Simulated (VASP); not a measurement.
# HgTe (P1) in VASP: single point with PBEsol

Aim: the single point of HgTe with PBEsol.

All numbers are computed with VASP 6.6.1; they aren't measurements. Logs are shortened: lines on timing, memory, paths and dates and some standing lists are left out, and cuts for length are marked.

## 1. The cell of the first run

The typed cell holds 6 atoms: a = 4.655 Å, b = 4.655 Å, c = 10.423 Å, α = 90.00°, β = 90.00°, γ = 120.00°.

## 2. Single point, PBEsol

File INCAR:

```
PREC = Accurate
ENCUT = 500
EDIFF = 1E-6
ISMEAR = 0
SIGMA = 0.01
LREAL = False
LASPH = True
NELM = 120
ALGO = Normal
ISIF = 2
LWAVE = False
LCHARG = False
GGA = PS
NBANDS = 36
GGA_COMPAT = False
```

File KPOINTS:

```
Automatic mesh
0
Gamma
  6 6 2
```

File POSCAR:

```
HgTe
1.0
    4.6554380000      0.0000000000      0.0000000000
   -2.3277190000      4.0317270000      0.0000000000
    0.0000000000      0.0000000000     10.4231890000
Hg Te
3 3
Direct
    0.3161420000      0.3161420000      0.0000000000
    0.0037204900      0.6912989800      0.6666666667
    0.6838580000      0.0000000000      0.3333333333
    0.4855710000      0.4855710000      0.5000000000
    0.0000000000      0.5144290000      0.1666666667
    0.5144290000      0.0000000000      0.8333333333
```

Potentials or basis: VASP PAW PBE potentials, release 64 (Hg, Te).

The run is started by

```sh
> cat potpaw_PBE.64/Hg/POTCAR potpaw_PBE.64/Te/POTCAR > POTCAR
> mpirun -np 1 vasp_std > vasp.out
```

OUTCAR:

```text
PREC = Accurate
   ENCUT = 500
   EDIFF = 1E-6
   ISMEAR = 0
   LREAL = False
   LASPH = True
   NELM = 120
   ISIF = 2
   GGA = PS

 ion  position               nearest neighbor table
   1  0.316  0.316  0.000-   6 2.72   5 2.72   6 3.33   5 3.33   5 3.69   6 3.69
   2  0.004  0.691  0.667-   6 2.71   4 2.73   4 3.33   6 3.35   4 3.66   6 3.68
   3  0.684  0.000  0.333-   5 2.72   4 2.72   5 3.33   4 3.33   5 3.69   4 3.69
   4  0.486  0.486  0.500-   3 2.72   2 2.73   3 3.33   2 3.33   2 3.66   3 3.69
   5  0.000  0.514  0.167-   3 2.72   1 2.72   3 3.33   1 3.33   1 3.69   3 3.69
   6  0.514  0.000  0.833-   2 2.71   1 2.72   1 3.33   2 3.35   2 3.68   1 3.69

  LATTYP: Found a hexagonal cell.
 ALAT       =     4.6554380000
 C/A-ratio  =     2.2389276798

  Lattice vectors:

 A1 = (   4.6554380000,   0.0000000000,   0.0000000000)
 A2 = (  -2.3277190000,   4.0317270000,   0.0000000000)
 A3 = (   0.0000000000,   0.0000000000,  10.4231890000)

Analysis of symmetry for initial positions (statically):
=====================================================================
 Subroutine PRICEL returns:
 Original cell was already a primitive cell.

 Routine SETGRP: Setting up the symmetry group for a
 hexagonal supercell.

 Subroutine GETGRP returns: Found  1 space group operations
 (whereof  1 operations were pure point group operations)
 out of a pool of 24 trial point group operations.

The static configuration has the point symmetry C_1 .

Analysis of symmetry for dynamics (positions and initial velocities):
=====================================================================
 Subroutine PRICEL returns:
 Original cell was already a primitive cell.

 Routine SETGRP: Setting up the symmetry group for a
 hexagonal supercell.

 Subroutine GETGRP returns: Found  1 space group operations
 (whereof  1 operations were pure point group operations)
 out of a pool of 24 trial point group operations.

The dynamic configuration has the point symmetry C_1 .

 Subroutine INISYM returns: Found  1 space group operations
 (whereof  1 operations are pure point group operations),
 and found     1 'primitive' translations

----------------------------------------------------------------------------------------

                                     Primitive cell

  volume of cell :     195.6376

  direct lattice vectors                    reciprocal lattice vectors
     4.655438000  0.000000000  0.000000000     0.214802560  0.124016333  0.000000000
    -2.327719000  4.031727000  0.000000000     0.000000000  0.248032667  0.000000000
     0.000000000  0.000000000 10.423189000     0.000000000  0.000000000  0.095939928

  length of vectors
     4.655438000  4.655437503 10.423189000     0.248032640  0.248032667  0.095939928

  position of ions in fractional coordinates (direct lattice)
     0.316142000  0.316142000  0.000000000
     0.003720490  0.691298980  0.666666667
     0.683858000  0.000000000  0.333333333
     0.485571000  0.485571000  0.500000000
     0.000000000  0.514429000  0.166666667
     0.514429000  0.000000000  0.833333333

  ion indices of the primitive-cell ions
   primitive index   ion index
                 1           1
                 2           2
                 3           3
                 4           4
                 5           5
                 6           6

----------------------------------------------------------------------------------------

 KPOINTS: Automatic mesh

Automatic generation of k-mesh.
 Grid dimensions read from file:
 generate k-points for:    6    6    2

 Generating k-lattice:

  Cartesian coordinates                     Fractional coordinates (reciprocal lattice)
     0.035800427  0.020669389  0.000000000     0.166666667  0.000000000  0.000000000
     0.000000000  0.041338778  0.000000000     0.000000000  0.166666667  0.000000000
     0.000000000  0.000000000  0.047969964     0.000000000  0.000000000  0.500000000

  Length of vectors
     0.041338773  0.041338778  0.047969964

  Shift w.r.t. Gamma in fractional coordinates (k-lattice)
     0.000000000  0.000000000  0.000000000

 Subroutine IBZKPT returns following result:
 ===========================================

 Found     40 irreducible k-points:

 Following reciprocal coordinates:
            Coordinates               Weight
  0.000000  0.000000  0.000000      1.000000
  0.166667  0.000000  0.000000      2.000000
  0.000000  0.166667  0.000000      2.000000
 -0.166667  0.166667  0.000000      2.000000
  0.333333  0.000000  0.000000      2.000000
  0.000000  0.333333  0.000000      2.000000
[... 16 lines left out ...]
  0.000000  0.166667  0.500000      2.000000
 -0.166667  0.166667  0.500000      2.000000
 [... further k-points ...]
   k-points           NKPTS =     40   k-points in BZ     NKDIM =     40   number of bands    NBANDS=     36
   number of dos      NEDOS =    301   number of ions     NIONS =      6
   total plane-waves  NPLWV = 103680
   dimension x,y,z NGX =    36 NGY =   36 NGZ =   80
   dimension x,y,z NGXF=    72 NGYF=   72 NGZF=  160
   ions per type =               3   3
   NGX,Y,Z   is equivalent  to a cutoff of  12.86, 12.86, 12.76 a.u.
   NGXF,Y,Z  is equivalent  to a cutoff of  25.71, 25.71, 25.52 a.u.
 SYSTEM =  unknown system
   PREC   = accura    normal or accurate (medium, high low for compatibility)
   ISTART =      0    job   : 0-new  1-cont  2-samecut
   ICHARG =      2    charge: 1-file 2-atom 10-const
   ISPIN  =      1    spin polarized calculation?
   LNONCOLLINEAR =      F non collinear calculations
   LSORBIT =      F    spin-orbit coupling
   LASPH  =      T    aspherical Exc in radial PAW
   ENCUT  =  500.0 eV  36.75 Ry    6.06 a.u.   8.49  8.49 19.00*2*pi/ulx,y,z
   NELM   =    120;   NELMIN=  2; NELMDL= -5     # of ELM steps
   EDIFF  = 0.1E-05   stopping-criterion for ELM
   LREAL  =      F    real-space projection
[... 7 lines left out ...]
   TEBEG  =    0.0;   TEEND  =   0.0 temperature during run
   PSTRESS=    0.0 pullay stress
   NELECT =      54.0000    total number of electrons
   NUPDOWN=      -1.0000    fix difference up-down
   EMIN   =  10.00;   EMAX   =-10.00  energy-range for DOS
   EFERMI =   0.00;   METHOD = LEGACY
   ISMEAR =     0;   SIGMA  =   0.01  broadening in eV -4-tet -1-fermi 0-gaus
   EFERMI_NEDOS =   21; number of points for ismear=-14 and -15
   IALGO  =     38    algorithm
   IMIX   =      4    mixing-type and parameters
     AMIX     =   0.40;   BMIX     =  1.00
     AMIX_MAG =   1.60;   BMIX_MAG =  1.00
  volume/ion in A,a.u.               =      32.61       220.04
  Fermi-wavevector in a.u.,A,eV,Ry     =   1.065914  2.014285 15.458555  1.136172
  Thomas-Fermi vector in A             =   2.201481
   LORBIT       =      0    0 simple, 1 ext, 2 COOP (PROOUT), +10 PAW based schemes
   GGA     = PS    functional components
   LHFCALC =     F    Hartree Fock is set to
   AEXX    =    0.0000 exact exchange contribution
   IVDW    =     0    specifies the selected vdW correction
   LEPSILON=     F    determine dielectric tensor
   LRPA    =     F    only Hartree local field effects (RPA)
 non-spin polarized calculation
 Gauss-broadening in eV      SIGMA  =   0.01
  energy-cutoff  :      500.00
  volume of cell :      195.64
 maximum number of plane-waves:      5018
 NGX is ok and might be reduce to    36
   NGX = 17   NGY = 17   NGZ = 39

 number of electron      53.9999997 magnetization

 Free energy of the ion-electron system (eV)
  ---------------------------------------------------
  ext. energy  EPLUGINS =         0.00000000
  ---------------------------------------------------
  free energy    TOTEN  =       -12.75649783 eV

  energy without entropy =      -12.75649783  energy(sigma->0) =      -12.75649783

 E-fermi :   3.1847     XC(G=0):  -9.2872

 val. band max:        3.0991913873   @ k =   0.0000   0.0000   0.5000
 cond. band min:       3.7067059098   @ k =   0.0000   0.0000   0.0000
 fundamental gap:      0.6075145225
 Fermi energy:         3.1847367007

 k-point     1 :       0.0000    0.0000    0.0000
  band No.  band energies     occupation
      1      -8.8074      2.00000
      2      -7.9641      2.00000
      3      -7.9490      2.00000
      4      -4.1823      2.00000
      5      -4.1668      2.00000
      6      -3.9053      2.00000
[... 28 lines left out ...]
     35       7.5768      0.00000
     36       8.3021      0.00000

 k-point     2 :       0.1667    0.0000    0.0000
  band No.  band energies     occupation
      1      -8.6798      2.00000
      2      -7.9384      2.00000
      3      -7.9022      2.00000
      4      -4.2044      2.00000
      5      -4.1856      2.00000
      6      -3.8761      2.00000
[... 28 lines left out ...]
     35       7.8083      0.00000
     36       8.2854      0.00000

 k-point     3 :       0.0000    0.1667    0.0000
  band No.  band energies     occupation
      1      -8.6801      2.00000
      2      -7.9336      2.00000
      3      -7.9065      2.00000
      4      -4.2096      2.00000
      5      -4.1806      2.00000
      6      -3.8790      2.00000
[... 28 lines left out ...]
     35       7.7842      0.00000
     36       8.2948      0.00000
[... 742 lines left out ...]
 k-point    23 :       0.0000    0.1667    0.5000
  band No.  band energies     occupation
      1      -8.4766      2.00000
      2      -8.4439      2.00000
      3      -7.5604      2.00000
      4      -4.4977      2.00000
      5      -3.9455      2.00000
      6      -3.8683      2.00000
[... 28 lines left out ...]
     35       7.9653      0.00000
     36       8.1599      0.00000

 k-point    24 :      -0.1667    0.1667    0.5000
  band No.  band energies     occupation
      1      -8.4694      2.00000
      2      -8.4516      2.00000
      3      -7.5599      2.00000
      4      -4.4976      2.00000
      5      -3.9489      2.00000
      6      -3.8671      2.00000
[... 28 lines left out ...]
     35       7.9614      0.00000
     36       8.1631      0.00000

 [... further k-points ...]

------------------------ aborting loop because EDIFF is reached ----------------------------------------

  FORCE on cell =-STRESS in cart. coord.  units (eV):
  Direction    XX          YY          ZZ          XY          YZ          ZX
  --------------------------------------------------------------------------------------
  -------------------------------------------------------------------------------------
  Total       -1.7796382     -1.7517223     -2.0916776      0.0248007      0.0124801     -0.0133387
  in kB      -14.5743775    -14.3457597    -17.1298302      0.2031057      0.1022061     -0.1092376
  external PRESSURE =     -15.3499892 kB  Pullay stress =       0.0000000 kB

 VOLUME and BASIS-vectors are now :
 -----------------------------------------------------------------------------
  energy-cutoff  :      500.00
  volume of cell :      195.64
      direct lattice vectors                 reciprocal lattice vectors
     4.655438000  0.000000000  0.000000000     0.214802560  0.124016333  0.000000000
    -2.327719000  4.031727000  0.000000000     0.000000000  0.248032667  0.000000000
     0.000000000  0.000000000 10.423189000     0.000000000  0.000000000  0.095939928

 POSITION                                       TOTAL-FORCE (eV/Angst)
 -----------------------------------------------------------------------------------
      0.73589      1.27460      0.00000         0.013106      0.025148      0.001468
     -1.59183      2.78713      6.94879        -0.065346     -0.085409     -0.079374
      3.18366      0.00000      3.47440        -0.028136     -0.000660     -0.001077
      1.13027      1.95769      5.21159         0.034396      0.010564      0.037737
     -1.19745      2.07404      1.73720        -0.012399      0.015958     -0.002246
      2.39489      0.00000      8.68599         0.058379      0.034398      0.043492
 -----------------------------------------------------------------------------------
    total drift:                                0.000083     -0.000217      0.000078

  FREE ENERGIE OF THE ION-ELECTRON SYSTEM (eV)
  ---------------------------------------------------
  free  energy   TOTEN  =       -12.7564978334 eV

  energy  without entropy=      -12.7564978334  energy(sigma->0) =      -12.75649783
```

It took 6.9 min on 1 thread of Intel Xeon 8259CL, shared host; peak memory 0.43 GiB.

Results:

```
Free energy            : -12.7565 eV
Pressure               : -1.5 GPa
Largest force          : 0.134 eV/Å
Band gap on the k mesh : 0.61 eV (least direct gap 0.78 eV)
```

Forces in eV/Å, atoms in the order of the input:
```
Hg   0.013  0.025  0.001
Hg  -0.065 -0.085 -0.079
Hg  -0.028 -0.001 -0.001
Te   0.034  0.011  0.038
Te  -0.012  0.016 -0.002
Te   0.058  0.034  0.043
```

Levels at points of the mesh, in eV from the valence-band top:
```
           k point  band 23  band 24  band 25  band 26  band 27  band 28  band 29  band 30  band 31  band 32
(0.00, 0.00, 0.00)    -1.24    -1.23    -0.20    -0.18    -0.17     0.61     2.12     2.13     3.04     3.05
(0.50, 0.00, 0.00)    -2.37    -2.03    -1.34    -1.05    -0.87     0.68     1.52     1.75     2.54     4.30
(0.00, 0.50, 0.00)    -2.37    -2.02    -1.33    -1.06    -0.88     0.68     1.54     1.74     2.55     4.28
(0.50, 0.50, 0.00)    -2.37    -2.03    -1.33    -1.06    -0.89     0.68     1.54     1.73     2.55     4.28
(0.00, 0.00, 0.50)    -1.27    -1.26    -0.27    -0.27     0.00     1.42     1.43     2.04     2.63     3.99
(0.50, 0.00, 0.50)    -2.35    -2.03    -1.92    -1.05    -0.78     0.97     1.56     2.31     2.60     3.65
(0.00, 0.50, 0.50)    -2.35    -2.03    -1.93    -1.06    -0.79     0.98     1.56     2.30     2.61     3.66
(0.50, 0.50, 0.50)    -2.34    -2.03    -1.93    -1.06    -0.79     0.99     1.56     2.29     2.61     3.66
```

Caveat: the PAW data sets were made with another functional, which shifts forces and pressure a little; spin-orbit coupling is left out, which moves the levels of the heavy elements.
